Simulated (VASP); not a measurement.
# CeC in VASP: a series of runs

The runs below take CeC through single point, with PBEsol.

Everything below comes from runs of VASP 6.6.1. Logs are shortened: lines on timing, memory, paths and dates and some standing lists are left out, and cuts for length are marked.

### 1 The cell of the first run

Symmetry: F-43m, No. 216, cubic system. Conventional cell: a = 5.423 Å, b = 5.423 Å, c = 5.423 Å, α = 90.00°, β = 90.00°, γ = 90.00°. Ce (site symmetry -43m) has 4 C at 2.35 Å within 3.1 Å. C (site symmetry -43m) has 4 Ce at 2.35 Å within 3.1 Å.

### 2 Single point, PBEsol

Input file INCAR:

```
SYSTEM = CeC
PREC = Accurate
ENCUT = 520
EDIFF = 1E-7
ISMEAR = 0
SIGMA = 0.05
LREAL = .FALSE.
LASPH = .TRUE.
NELM = 60
ALGO = Normal
ISIF = 2
LWAVE = .FALSE.
LCHARG = .FALSE.
GGA = PS
NBANDS = 15
```

Input file KPOINTS:

```
Automatic mesh
0
G
  10 10 10
  0 0 0
```

Input file POSCAR:

```
CeC
1.0
    0.0000000000      2.7113585900      2.7113585900
    2.7113585900      0.0000000000      2.7113585900
    2.7113585900      2.7113585900      0.0000000000
Ce C
1 1
Direct
    0.0000000000      0.0000000000      0.0000000000
    0.2500000000      0.2500000000      0.2500000000
```

Potentials or basis: VASP PAW PBE potentials, release 64 (Ce, C).

Started as:

```bash
cat potpaw_PBE.64/Ce/POTCAR potpaw_PBE.64/C/POTCAR > POTCAR
mpirun -np 1 vasp_std > vasp.out
```

OUTCAR:

```text
SYSTEM = CeC
   PREC = Accurate
   ENCUT = 520
   EDIFF = 1E-7
   ISMEAR = 0
   LREAL = .FALSE.
   LASPH = .TRUE.
   NELM = 60
   ISIF = 2
   GGA = PS

 ion  position               nearest neighbor table
   1  0.000  0.000  0.000-   2 2.35   2 2.35   2 2.35   2 2.35
   2  0.250  0.250  0.250-   1 2.35   1 2.35   1 2.35   1 2.35

  LATTYP: Found a face centered cubic cell.
 ALAT       =     5.4227171800

  Lattice vectors:

 A1 = (   0.0000000000,   2.7113585900,   2.7113585900)
 A2 = (   2.7113585900,   0.0000000000,   2.7113585900)
 A3 = (   2.7113585900,   2.7113585900,   0.0000000000)

Analysis of symmetry for initial positions (statically):
=====================================================================
 Subroutine PRICEL returns:
 Original cell was already a primitive cell.

 Routine SETGRP: Setting up the symmetry group for a
 face centered cubic supercell.

 Subroutine GETGRP returns: Found 24 space group operations
 (whereof 24 operations were pure point group operations)
 out of a pool of 48 trial point group operations.

The static configuration has the point symmetry T_d .

Analysis of symmetry for dynamics (positions and initial velocities):
=====================================================================
 Subroutine PRICEL returns:
 Original cell was already a primitive cell.

 Routine SETGRP: Setting up the symmetry group for a
 face centered cubic supercell.

 Subroutine GETGRP returns: Found 24 space group operations
 (whereof 24 operations were pure point group operations)
 out of a pool of 48 trial point group operations.

The dynamic configuration has the point symmetry T_d .

 Subroutine INISYM returns: Found 24 space group operations
 (whereof 24 operations are pure point group operations),
 and found     1 'primitive' translations

----------------------------------------------------------------------------------------

                                     Primitive cell

  volume of cell :      39.8649

  direct lattice vectors                    reciprocal lattice vectors
     0.000000000  2.711358590  2.711358590    -0.184409396  0.184409396  0.184409396
     2.711358590  0.000000000  2.711358590     0.184409396 -0.184409396  0.184409396
     2.711358590  2.711358590  0.000000000     0.184409396  0.184409396 -0.184409396

  length of vectors
     3.834440090  3.834440090  3.834440090     0.319406443  0.319406443  0.319406443

  position of ions in fractional coordinates (direct lattice)
     0.000000000  0.000000000  0.000000000
     0.250000000  0.250000000  0.250000000

  ion indices of the primitive-cell ions
   primitive index   ion index
                 1           1
                 2           2

----------------------------------------------------------------------------------------

 KPOINTS: Automatic mesh

Automatic generation of k-mesh.
 Grid dimensions read from file:
 generate k-points for:   10   10   10

 Generating k-lattice:

  Cartesian coordinates                     Fractional coordinates (reciprocal lattice)
    -0.018440940  0.018440940  0.018440940     0.100000000  0.000000000  0.000000000
     0.018440940 -0.018440940  0.018440940     0.000000000  0.100000000  0.000000000
     0.018440940  0.018440940 -0.018440940     0.000000000  0.000000000  0.100000000

  Length of vectors
     0.031940644  0.031940644  0.031940644

  Shift w.r.t. Gamma in fractional coordinates (k-lattice)
     0.000000000  0.000000000  0.000000000

 Subroutine IBZKPT returns following result:
 ===========================================

 Found     47 irreducible k-points:

 Following reciprocal coordinates:
            Coordinates               Weight
  0.000000  0.000000  0.000000      1.000000
  0.100000  0.000000  0.000000      8.000000
  0.200000  0.000000  0.000000      8.000000
  0.300000  0.000000  0.000000      8.000000
  0.400000  0.000000  0.000000      8.000000
  0.500000  0.000000  0.000000      4.000000
[... 16 lines left out ...]
  0.300000  0.300000  0.000000      6.000000
  0.400000  0.300000  0.000000     24.000000
 [... further k-points ...]
   k-points           NKPTS =     47   k-points in BZ     NKDIM =     47   number of bands    NBANDS=     15
   number of dos      NEDOS =    301   number of ions     NIONS =      2
   total plane-waves  NPLWV =  27000
   dimension x,y,z NGX =    30 NGY =   30 NGZ =   30
   dimension x,y,z NGXF=    60 NGYF=   60 NGZF=   60
   ions per type =               1   1
   NGX,Y,Z   is equivalent  to a cutoff of  13.01, 13.01, 13.01 a.u.
   NGXF,Y,Z  is equivalent  to a cutoff of  26.01, 26.01, 26.01 a.u.
 SYSTEM =  CeC
   PREC   = accura    normal or accurate (medium, high low for compatibility)
   ISTART =      0    job   : 0-new  1-cont  2-samecut
   ICHARG =      2    charge: 1-file 2-atom 10-const
   ISPIN  =      1    spin polarized calculation?
   LNONCOLLINEAR =      F non collinear calculations
   LSORBIT =      F    spin-orbit coupling
   LASPH  =      T    aspherical Exc in radial PAW
   ENCUT  =  520.0 eV  38.22 Ry    6.18 a.u.   7.13  7.13  7.13*2*pi/ulx,y,z
   NELM   =     60;   NELMIN=  2; NELMDL= -5     # of ELM steps
   EDIFF  = 0.1E-06   stopping-criterion for ELM
   LREAL  =      F    real-space projection
   EDIFFG = 0.1E-05   stopping-criterion for IOM
   NSW    =      0    number of steps for IOM
   IBRION =     -1    ionic relax: 0-MD 1-quasi-New 2-CG
   NFREE  =      0    steps in history (QN), initial steepest desc. (CG)
   ISIF   =      2    stress and relaxation
   ISYM   =      2    0-nonsym 1-usesym 2-fastsym
   POTIM  = 0.5000    time-step for ionic-motion
   TEBEG  =    0.0;   TEEND  =   0.0 temperature during run
   PSTRESS=    0.0 pullay stress
   NELECT =      16.0000    total number of electrons
   NUPDOWN=      -1.0000    fix difference up-down
   EMIN   =  10.00;   EMAX   =-10.00  energy-range for DOS
   EFERMI =   0.00;   METHOD = LEGACY
   ISMEAR =     0;   SIGMA  =   0.05  broadening in eV -4-tet -1-fermi 0-gaus
   EFERMI_NEDOS =   21; number of points for ismear=-14 and -15
   IALGO  =     38    algorithm
   IMIX   =      4    mixing-type and parameters
     AMIX     =   0.40;   BMIX     =  1.00
     AMIX_MAG =   1.60;   BMIX_MAG =  1.00
  volume/ion in A,a.u.               =      19.93       134.51
  Fermi-wavevector in a.u.,A,eV,Ry     =   1.207585  2.282006 19.840867  1.458263
  Thomas-Fermi vector in A             =   2.343219
   LORBIT       =      0    0 simple, 1 ext, 2 COOP (PROOUT), +10 PAW based schemes
   GGA     = PS    functional components
   LHFCALC =     F    Hartree Fock is set to
   AEXX    =    0.0000 exact exchange contribution
   IVDW    =     0    specifies the selected vdW correction
   LEPSILON=     F    determine dielectric tensor
   LRPA    =     F    only Hartree local field effects (RPA)
 non-spin polarized calculation
 Gauss-broadening in eV      SIGMA  =   0.05
  energy-cutoff  :      520.00
  volume of cell :       39.86
 maximum number of plane-waves:      1090
 NGX is ok and might be reduce to    30
   NGX = 15   NGY = 15   NGZ = 15

 number of electron      15.9999999 magnetization

 Free energy of the ion-electron system (eV)
  ---------------------------------------------------
  ext. energy  EPLUGINS =         0.00000000
  ---------------------------------------------------
  free energy    TOTEN  =       -15.84849013 eV

  energy without entropy =      -15.84842366  energy(sigma->0) =      -15.84845689

 E-fermi :   6.0523     XC(G=0): -10.5128

 val. band max:        5.9934742380   @ k =   0.5000   0.5000   0.0000
 cond. band min:       6.0721402133   @ k =   0.0000   0.0000   0.0000
 fundamental gap:      0.0786659753
 Fermi energy:         6.0523397361

 k-point     1 :       0.0000    0.0000    0.0000
  band No.  band energies     occupation
      1     -27.8407      2.00000
      2     -10.1204      2.00000
      3     -10.1204      2.00000
      4     -10.1204      2.00000
      5      -2.7018      2.00000
      6       3.9004      2.00000
      7       3.9004      2.00000
      8       3.9004      2.00000
      9       6.0721      0.57545
     10       6.8916      0.00000
     11       6.8916      0.00000
     12       6.8916      0.00000
     13       7.0828      0.00000
     14       7.0828      0.00000
     15       7.0828      0.00000

 k-point     2 :       0.1000    0.0000    0.0000
  band No.  band energies     occupation
      1     -27.8276      2.00000
      2     -10.2816      2.00000
      3     -10.1383      2.00000
      4     -10.1383      2.00000
      5      -2.5330      2.00000
      6       3.8400      2.00000
      7       3.9774      2.00000
      8       3.9774      2.00000
      9       6.2047      0.00002
     10       6.8839      0.00000
     11       6.8839      0.00000
     12       6.8845      0.00000
     13       7.0839      0.00000
     14       7.1075      0.00000
     15       7.1075      0.00000

 k-point     3 :       0.2000    0.0000    0.0000
  band No.  band energies     occupation
      1     -27.7930      2.00000
      2     -10.6704      2.00000
      3     -10.1847      2.00000
      4     -10.1847      2.00000
      5      -2.1672      2.00000
      6       3.9033      2.00000
      7       4.1667      2.00000
      8       4.1667      2.00000
      9       6.4046      0.00000
     10       6.8701      0.00000
     11       6.8701      0.00000
     12       6.8740      0.00000
     13       7.0865      0.00000
     14       7.1450      0.00000
     15       7.1450      0.00000
[... 343 lines left out ...]
 k-point    23 :       0.3000    0.3000    0.0000
  band No.  band energies     occupation
      1     -27.7195      2.00000
      2     -11.1066      2.00000
      3     -10.4344      2.00000
      4     -10.4344      2.00000
      5      -1.5319      2.00000
      6       3.1511      2.00000
      7       5.2146      2.00000
      8       5.2146      2.00000
      9       6.6080      0.00000
     10       6.8334      0.00000
     11       6.8546      0.00000
     12       6.8907      0.00000
     13       6.8907      0.00000
     14       7.4933      0.00000
     15       7.4933      0.00000

 k-point    24 :       0.4000    0.3000    0.0000
  band No.  band energies     occupation
      1     -27.6914      2.00000
      2     -11.2850      2.00000
      3     -10.5331      2.00000
      4     -10.4860      2.00000
      5      -1.3685      2.00000
      6       3.2331      2.00000
      7       5.4410      2.00000
      8       5.4679      2.00000
      9       6.6789      0.00000
     10       6.8119      0.00000
     11       6.8373      0.00000
     12       6.9029      0.00000
     13       6.9131      0.00000
     14       7.4523      0.00000
     15       7.5829      0.00000

 [... further k-points ...]
[... 5 lines left out ...]
  --------------------------------------------------------------------------------------
  -------------------------------------------------------------------------------------
  Total       -0.0127922     -0.0127922     -0.0127922      0.0000000     -0.0000000      0.0000000
  in kB       -0.5141186     -0.5141186     -0.5141186      0.0000000     -0.0000000      0.0000000
  external PRESSURE =      -0.5141186 kB  Pullay stress =       0.0000000 kB

 VOLUME and BASIS-vectors are now :
 -----------------------------------------------------------------------------
  energy-cutoff  :      520.00
  volume of cell :       39.86
      direct lattice vectors                 reciprocal lattice vectors
     0.000000000  2.711358590  2.711358590    -0.184409396  0.184409396  0.184409396
     2.711358590  0.000000000  2.711358590     0.184409396 -0.184409396  0.184409396
     2.711358590  2.711358590  0.000000000     0.184409396  0.184409396 -0.184409396

 POSITION                                       TOTAL-FORCE (eV/Angst)
 -----------------------------------------------------------------------------------
      0.00000      0.00000      0.00000         0.000000      0.000000      0.000000
      1.35568      1.35568      1.35568        -0.000000     -0.000000     -0.000000
 -----------------------------------------------------------------------------------
    total drift:                                0.000000      0.000000      0.000000

  FREE ENERGIE OF THE ION-ELECTRON SYSTEM (eV)
  ---------------------------------------------------
  free  energy   TOTEN  =       -15.8484901276 eV

  energy  without entropy=      -15.8484236555  energy(sigma->0) =      -15.84845689
```

Run time: 27 s. Hardware: 1 thread of Intel Xeon 6975P-C (Granite Rapids), shared host; peak memory 0.2 GiB.

Results:

- Free energy: -15.8485 eV
- Pressure: -0.1 GPa
- Band gap on the k mesh: 0.08 eV, indirect (least direct gap 0.77 eV)

Caveat: the PAW data sets were made with another functional, which shifts forces and pressure a little; spin-orbit coupling is left out, which moves the levels of the heavy elements; without U or exact exchange the f levels are misplaced, which can close gaps and shift moments and volumes.

[end of part 1 of 2]
